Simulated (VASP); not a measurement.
# GaGe (F-43m) in VASP: notebook

GaGe is run at these levels: PBE-based global hybrid with 50 % exact exchange, HSE06; tasks: single point.

All numbers are computed with VASP 6.6.1; they aren't measurements. Logs are shortened: lines on timing, memory, paths and dates and some standing lists are left out, and cuts for length are marked.

### Step 1. The cell of the first run

It takes space group F-43m (No. 216, cubic). Conventional cell: a = 5.796 Å, b = 5.796 Å, c = 5.796 Å, α = 90.00°, β = 90.00°, γ = 90.00°. Within 3.3 Å of Ge (site symmetry -43m) lie 4 Ga at 2.51 Å. Within 3.3 Å of Ga (site symmetry -43m) lie 4 Ge at 2.51 Å.

### Step 2. Single point, PBE-based global hybrid with 50 % exact exchange

Input file POSCAR:

```
GaGe
1.0
    0.0000000000      2.8978440000      2.8978440000
    2.8978440000      0.0000000000      2.8978440000
    2.8978440000      2.8978440000      0.0000000000
Ge Ga
1 1
Direct
    0.0000000000      0.0000000000      0.0000000000
    0.2500000000      0.2500000000      0.2500000000
```

Input file INCAR.step1:

```
PREC = Accurate
ENCUT = 500
EDIFF = 1E-5
ISMEAR = -1
SIGMA = 0.05
LREAL = F
LASPH = T
NELM = 120
ALGO = Normal
ISIF = 2
LWAVE = T
GGA = PE
NBANDS = 20
GGA_COMPAT = F
KPAR = 8
```

Input file INCAR.step2:

```
PREC = Accurate
ENCUT = 500
EDIFF = 1E-6
ISMEAR = -1
SIGMA = 0.05
LREAL = F
LASPH = T
NELM = 120
ALGO = Normal
ISIF = 2
LWAVE = F
LCHARG = T
GGA = PE
LHFCALC = T
AEXX = 0.5
PRECFOCK = Normal
LVHAR = T
ISTART = 1
NBANDS = 20
GGA_COMPAT = F
KPAR = 8
```

Input file KPOINTS:

```
regular mesh
0
Gamma
  5 5 5
```

Potentials or basis: VASP PAW PBE potentials, release 64 (Ge_d, Ga_d).

Run with:

```
$ cat potpaw_PBE.64/Ge_d/POTCAR potpaw_PBE.64/Ga_d/POTCAR > POTCAR
$ cp INCAR.step1 INCAR
$ mpirun -np 8 vasp_std > vasp.out
$ cp INCAR.step2 INCAR
$ mpirun -np 8 vasp_std > vasp.out
```

OUTCAR:

```text
PREC = Accurate
   ENCUT = 500
   EDIFF = 1E-6
   ISMEAR = -1
   LREAL = F
   LASPH = T
   NELM = 120
   ISIF = 2
   GGA = PE
   LHFCALC = T
   AEXX = 0.5
   PRECFOCK = Normal
   ISTART = 1

 ion  position               nearest neighbor table
   1  0.000  0.000  0.000-   2 2.51   2 2.51   2 2.51   2 2.51
   2  0.250  0.250  0.250-   1 2.51   1 2.51   1 2.51   1 2.51

  LATTYP: Found a face centered cubic cell.
 ALAT       =     5.7956880000

  Lattice vectors:

 A1 = (   0.0000000000,   2.8978440000,   2.8978440000)
 A2 = (   2.8978440000,   0.0000000000,   2.8978440000)
 A3 = (   2.8978440000,   2.8978440000,   0.0000000000)

Analysis of symmetry for initial positions (statically):
=====================================================================
 Subroutine PRICEL returns:
 Original cell was already a primitive cell.

 Routine SETGRP: Setting up the symmetry group for a
 face centered cubic supercell.

 Subroutine GETGRP returns: Found 24 space group operations
 (whereof 24 operations were pure point group operations)
 out of a pool of 48 trial point group operations.

The static configuration has the point symmetry T_d .

Analysis of symmetry for dynamics (positions and initial velocities):
=====================================================================
 Subroutine PRICEL returns:
 Original cell was already a primitive cell.

 Routine SETGRP: Setting up the symmetry group for a
 face centered cubic supercell.

 Subroutine GETGRP returns: Found 24 space group operations
 (whereof 24 operations were pure point group operations)
 out of a pool of 48 trial point group operations.

The dynamic configuration has the point symmetry T_d .

 Subroutine INISYM returns: Found 24 space group operations
 (whereof 24 operations are pure point group operations),
 and found     1 'primitive' translations

----------------------------------------------------------------------------------------

                                     Primitive cell

  volume of cell :      48.6693

  direct lattice vectors                    reciprocal lattice vectors
     0.000000000  2.897844000  2.897844000    -0.172542069  0.172542069  0.172542069
     2.897844000  0.000000000  2.897844000     0.172542069 -0.172542069  0.172542069
     2.897844000  2.897844000  0.000000000     0.172542069  0.172542069 -0.172542069

  length of vectors
     4.098170286  4.098170286  4.098170286     0.298851630  0.298851630  0.298851630

  position of ions in fractional coordinates (direct lattice)
     0.000000000  0.000000000  0.000000000
     0.250000000  0.250000000  0.250000000

  ion indices of the primitive-cell ions
   primitive index   ion index
                 1           1
                 2           2

----------------------------------------------------------------------------------------

 KPOINTS: regular mesh

Automatic generation of k-mesh.
 Grid dimensions read from file:
 generate k-points for:    5    5    5

 Generating k-lattice:

  Cartesian coordinates                     Fractional coordinates (reciprocal lattice)
    -0.034508414  0.034508414  0.034508414     0.200000000  0.000000000  0.000000000
     0.034508414 -0.034508414  0.034508414     0.000000000  0.200000000  0.000000000
     0.034508414  0.034508414 -0.034508414     0.000000000  0.000000000  0.200000000

  Length of vectors
     0.059770326  0.059770326  0.059770326

  Shift w.r.t. Gamma in fractional coordinates (k-lattice)
     0.000000000  0.000000000  0.000000000

 Subroutine IBZKPT returns following result:
 ===========================================

 Found     10 irreducible k-points:

 Following reciprocal coordinates:
            Coordinates               Weight
  0.000000  0.000000  0.000000      1.000000
  0.200000  0.000000  0.000000      8.000000
  0.400000  0.000000  0.000000      8.000000
  0.200000  0.200000  0.000000      6.000000
  0.400000  0.200000  0.000000     24.000000
 -0.400000  0.200000  0.000000     24.000000
 -0.200000  0.200000  0.000000     12.000000
  0.400000  0.400000  0.000000      6.000000
 -0.400000  0.400000  0.000000     12.000000
 -0.400000  0.400000  0.200000     24.000000
   k-points           NKPTS =     10   k-points in BZ     NKDIM =    125   number of bands    NBANDS=     20
   number of dos      NEDOS =    301   number of ions     NIONS =      2
   total plane-waves  NPLWV =  27000
   dimension x,y,z NGX =    30 NGY =   30 NGZ =   30
   dimension x,y,z NGXF=    60 NGYF=   60 NGZF=   60
   ions per type =               1   1
   NGX,Y,Z   is equivalent  to a cutoff of  12.17, 12.17, 12.17 a.u.
   NGXF,Y,Z  is equivalent  to a cutoff of  24.34, 24.34, 24.34 a.u.
 SYSTEM =  unknown system
   PREC   = accura    normal or accurate (medium, high low for compatibility)
   ISTART =      1    job   : 0-new  1-cont  2-samecut
   ICHARG =      0    charge: 1-file 2-atom 10-const
   ISPIN  =      1    spin polarized calculation?
   LNONCOLLINEAR =      F non collinear calculations
   LSORBIT =      F    spin-orbit coupling
   LASPH  =      T    aspherical Exc in radial PAW
   ENCUT  =  500.0 eV  36.75 Ry    6.06 a.u.   7.47  7.47  7.47*2*pi/ulx,y,z
   NELM   =    120;   NELMIN=  2; NELMDL=  0     # of ELM steps
   EDIFF  = 0.1E-05   stopping-criterion for ELM
   LREAL  =      F    real-space projection
   EDIFFG = 0.1E-04   stopping-criterion for IOM
   NSW    =      0    number of steps for IOM
   IBRION =     -1    ionic relax: 0-MD 1-quasi-New 2-CG
   NFREE  =      0    steps in history (QN), initial steepest desc. (CG)
   ISIF   =      2    stress and relaxation
   ISYM   =      3    0-nonsym 1-usesym 2-fastsym
   POTIM  = 0.5000    time-step for ionic-motion
   TEBEG  =    0.0;   TEEND  =   0.0 temperature during run
   PSTRESS=    0.0 pullay stress
   NELECT =      27.0000    total number of electrons
   NUPDOWN=      -1.0000    fix difference up-down
   EMIN   =  10.00;   EMAX   =-10.00  energy-range for DOS
   EFERMI =   0.00;   METHOD = LEGACY
   ISMEAR =    -1;   SIGMA  =   0.05  broadening in eV -4-tet -1-fermi 0-gaus
   EFERMI_NEDOS =   21; number of points for ismear=-14 and -15
   IALGO  =     38    algorithm
   IMIX   =      1    mixing-type and parameters
     AMIX     =   0.40;   BMIX     =  1.00
     AMIX_MAG =   1.60;   BMIX_MAG =  1.00
  volume/ion in A,a.u.               =      24.33       164.22
  Fermi-wavevector in a.u.,A,eV,Ry     =   1.345172  2.542006 24.619567  1.809487
  Thomas-Fermi vector in A             =   2.473106
   LORBIT       =      0    0 simple, 1 ext, 2 COOP (PROOUT), +10 PAW based schemes
   GGA     = PE    functional components
   LHFCALC =     T    Hartree Fock is set to
   PRECFOCK=normal    Normal, Fast or Accurate (Low or Medium for compatibility)
   ENCUT4O =  -1.0   cutoff for four orbital integrals eV
   NKREDX  =     1    reduce k-point grid by
   NKREDY  =     1    reduce k-point grid by
   NKREDZ  =     1    reduce k-point grid by
   AEXX    =    0.5000 exact exchange contribution
   HFSCREEN=    0.0000 screening length (either q_TF or 0.3 A-1)
   HFSCREENC=   0.0000 screening length for correlation (either q_TF or 0.3 A-1)
   ENCUTFOCK=  -1.0 apply spherical cutoff to Coloumb kernel
   IVDW    =     0    specifies the selected vdW correction
   LEPSILON=     F    determine dielectric tensor
   LRPA    =     F    only Hartree local field effects (RPA)
 non-spin polarized calculation
  energy-cutoff  :      500.00
  volume of cell :       48.67
 maximum number of plane-waves:      1251
 NGX is ok and might be reduce to    30

 number of electron      26.9999991 magnetization

 Free energy of the ion-electron system (eV)
  ---------------------------------------------------
  ext. energy  EPLUGINS =         0.00000000
  ---------------------------------------------------
  free energy    TOTEN  =       -11.08903856 eV

  energy without entropy =      -11.08105995  energy(sigma->0) =      -11.08504925

 E-fermi :   2.1016     XC(G=0):  -5.5823

 val. band max:        2.0131995660   @ k =  -0.4000   0.2000   0.0000
 cond. band min:       3.3714509135   @ k =   0.2000   0.2000   0.0000
 fundamental gap:      1.3582513475
 Fermi energy:         2.1015880358

 k-point     1 :       0.0000    0.0000    0.0000
  band No.  band energies     occupation
      1     -28.7080      2.00000
      2     -28.7080      2.00000
      3     -28.7080      2.00000
      4     -28.6886      2.00000
      5     -28.6886      2.00000
      6     -18.0544      2.00000
[... 12 lines left out ...]
     19      12.4231      0.00000
     20      15.7599      0.00000

 k-point     2 :       0.2000    0.0000    0.0000
  band No.  band energies     occupation
      1     -28.7077      2.00000
      2     -28.7071      2.00000
      3     -28.7071      2.00000
      4     -28.6885      2.00000
      5     -28.6885      2.00000
      6     -18.0591      2.00000
[... 12 lines left out ...]
     19      14.0739      0.00000
     20      14.2875      0.00000

 k-point     3 :       0.4000    0.0000    0.0000
  band No.  band energies     occupation
      1     -28.7071      2.00000
      2     -28.7058      2.00000
      3     -28.7058      2.00000
      4     -28.6881      2.00000
      5     -28.6881      2.00000
      6     -18.0668      2.00000
[... 12 lines left out ...]
     19      15.3642      0.00000
     20      16.2302      0.00000

 k-point     4 :       0.2000    0.2000    0.0000
  band No.  band energies     occupation
      1     -28.7091      2.00000
      2     -28.7060      2.00000
      3     -28.7060      2.00000
      4     -28.6893      2.00000
      5     -28.6878      2.00000
      6     -18.0665      2.00000
[... 107 lines left out ...]
 k-point     9 :      -0.4000    0.4000    0.0000
  band No.  band energies     occupation
      1     -28.7095      2.00000
      2     -28.7032      2.00000
      3     -28.7028      2.00000
      4     -28.6901      2.00000
      5     -28.6867      2.00000
      6     -18.0814      2.00000
[... 12 lines left out ...]
     19      15.4056      0.00000
     20      16.6512      0.00000

 k-point    10 :      -0.4000    0.4000    0.2000
  band No.  band energies     occupation
      1     -28.7079      2.00000
      2     -28.7052      2.00000
      3     -28.7028      2.00000
      4     -28.6895      2.00000
      5     -28.6872      2.00000
      6     -18.0759      2.00000
[... 12 lines left out ...]
     19      15.6167      0.00000
     20      17.1172      0.00000

------------------------ aborting loop because EDIFF is reached ----------------------------------------

  FORCE on cell =-STRESS in cart. coord.  units (eV):
  Direction    XX          YY          ZZ          XY          YZ          ZX
  --------------------------------------------------------------------------------------
  -------------------------------------------------------------------------------------
  Total       -0.9798937     -0.9798937     -0.9798937     -0.0000000      0.0000000     -0.0000000
  in kB      -32.2577860    -32.2577860    -32.2577860     -0.0000000      0.0000000     -0.0000000
  external PRESSURE =     -32.2577860 kB  Pullay stress =       0.0000000 kB

 VOLUME and BASIS-vectors are now :
 -----------------------------------------------------------------------------
  energy-cutoff  :      500.00
  volume of cell :       48.67
      direct lattice vectors                 reciprocal lattice vectors
     0.000000000  2.897844000  2.897844000    -0.172542069  0.172542069  0.172542069
     2.897844000  0.000000000  2.897844000     0.172542069 -0.172542069  0.172542069
     2.897844000  2.897844000  0.000000000     0.172542069  0.172542069 -0.172542069

 POSITION                                       TOTAL-FORCE (eV/Angst)
 -----------------------------------------------------------------------------------
      0.00000      0.00000      0.00000        -0.000000     -0.000000     -0.000000
      1.44892      1.44892      1.44892         0.000000      0.000000      0.000000
 -----------------------------------------------------------------------------------
    total drift:                                0.000005      0.000006      0.000005

  FREE ENERGIE OF THE ION-ELECTRON SYSTEM (eV)
  ---------------------------------------------------
  free  energy   TOTEN  =       -11.0890385626 eV

  energy  without entropy=      -11.0810599466  energy(sigma->0) =      -11.08504925
```

Run time: 7.8 min. Hardware: 8 MPI ranks of Intel Xeon Platinum 8259CL at 2.50GHz (Skylake/Cascade Lake), shared host; peak memory 0.19 GiB.

Results:

- Free energy: -11.0890 eV
- Pressure: -3.2 GPa
- Band gap on the k mesh: zero (an odd number of electrons rules out a gap without spin polarisation)

Caveat: the k points lie up to 0.38 Å⁻¹ apart, too coarse for converged energies and pressures of a metal; the PAW data sets were made with another functional, which shifts forces and pressure a little; an odd number of electrons without spin polarisation forces a metal; a magnetic or distorted state may lie lower.

### Step 3. Single point, HSE06

This run uses another cell than the first one, of 25.79 Å³/atom.

Input file POSCAR:

```
GaGe
1.0
    0.0000000000      2.9546788998      2.9546788998
    2.9546788998      0.0000000000      2.9546788998
    2.9546788998      2.9546788998      0.0000000000
Ge Ga
1 1
Direct
    0.0000000000      0.0000000000      0.0000000000
    0.2500000000      0.2500000000      0.2500000000
```

Input file INCAR.step1:

```
SYSTEM = GaGe
ALGO = Normal
EDIFF = 1E-5
ENCUT = 520
GGA = PE
ISIF = 2
ISMEAR = -1
KPAR = 2
LASPH = .TRUE.
LCHARG = .FALSE.
LREAL = .FALSE.
LWAVE = .TRUE.
NBANDS = 20
NELM = 80
PREC = Accurate
SIGMA = 0.05
```

Input file INCAR.step2:

```
SYSTEM = GaGe
ALGO = Normal
EDIFF = 1E-7
ENCUT = 520
GGA = PE
HFSCREEN = 0.2079
ISIF = 2
ISMEAR = -1
ISTART = 1
KPAR = 2
LASPH = .TRUE.
LCHARG = .FALSE.
LHFCALC = .TRUE.
LREAL = .FALSE.
LWAVE = .FALSE.
NBANDS = 20
NELM = 80
PREC = Accurate
PRECFOCK = Normal
SIGMA = 0.05
```

Input file KPOINTS:

```
k-points
0
G
  6 6 6
  0 0 0
```

Potentials or basis: VASP PAW PBE potentials, release 64 (Ge_d, Ga_d).

Run with:

```
$ cat potpaw_PBE.64/Ge_d/POTCAR potpaw_PBE.64/Ga_d/POTCAR > POTCAR
$ cp INCAR.step1 INCAR
$ mpirun -np 2 vasp_std > vasp.out
$ cp INCAR.step2 INCAR
$ mpirun -np 2 vasp_std > vasp.out
```

Run time: 67 min. Hardware: 2 MPI ranks of Intel Xeon Platinum 8259CL at 2.50GHz (Skylake/Cascade Lake), shared host; peak memory 0.3 GiB.

It converged, with:

| Item | Value |
| --- | --- |
| Free energy | -8.1761 eV |
| Pressure | -3.7 GPa |
| Band gap on the k mesh | zero (an odd number of electrons rules out a gap without spin polarisation) |

Levels at points of the mesh, in eV from the Fermi level:
```
           k point  band 11  band 12  band 13  band 14  band 15  band 16
(0.00, 0.00, 0.00)   -11.35     1.91     1.91     1.91     2.29     4.94
(0.50, 0.00, 0.00)    -9.30    -5.72     0.52     0.52     2.40     5.91
(0.50, 0.50, 0.00)    -8.19    -6.22    -1.26    -1.26     2.78     2.88
```

Caveat: the cell stands under tension; the PAW data sets were made with another functional, which shifts forces and pressure a little; an odd number of electrons without spin polarisation forces a metal; a magnetic or distorted state may lie lower.

The gap in the log of VASP goes by the Fermi energy; the results here count the filled bands.